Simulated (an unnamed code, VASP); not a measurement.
## One calculation of AlAu2, two programs

```
Au Al
1.0
    -1.68258    1.68258    4.42821
     1.68258   -1.68258    4.42821
     1.68258    1.68258   -4.42821
Au Al
2 1
Direct
  0.34373 0.34373 0.00000
  0.65627 0.65627 0.00000
  0.00000 0.00000 0.00000
```

Change from the starting cell: volume scaled by 1.02.

Alike in both runs: task single point; functional PBEsol; k mesh 11 × 11 × 11; occupations fermi-dirac, width 0.05 eV; no spin polarisation.

```csv
,VASP,unnamed code
version,VASP 6.6.1,unnamed code
potentials or method,"VASP PAW PBE potentials, release 64 (Au, Al), cutoff 520 eV","all-electron LAPW, scalar-relativistic"
```

```csv
,VASP,unnamed code,unnamed code less VASP
gap on the k mesh at the Fermi level (eV),none,none,-
pressure (GPa),-5.2,-5.0,+0.23
"traceless stress, the component that is largest in VASP (GPa)",-0.29,-0.26,+0.033
rms of the force components (eV/Å),0.012,0.012,+0.0004
```

VASP's potentials were made for PBE, not for PBEsol. Atom by atom the forces differ by 0.000 eV/Å (rms over components). A gap of «none» marks a metal or a gap that the smearing closes. The unnamed code ran all-electron here, and VASP with PAW potentials.

Neither program's run includes spin-orbit coupling.

Run times:

|  | VASP | unnamed code |
| --- | --- | --- |
| wall time | not given | 54 s |
| run on | 1 core | 2 threads |
| processor | Intel Xeon 6975P-C (Granite Rapids) | Arm Neoverse V2 |
| launch command | `mpirun -np 1 vasp_std > vasp.out` | `dft run input.yaml --threads 2 --pin off --max-ram 8192MiB --backend cpu --events-out ev --progress --plain --runs-dir out` |

Each time is that of a single run on a host shared with other jobs, which can slow it. A time includes anything else that the run computed. The unnamed code was a development build.
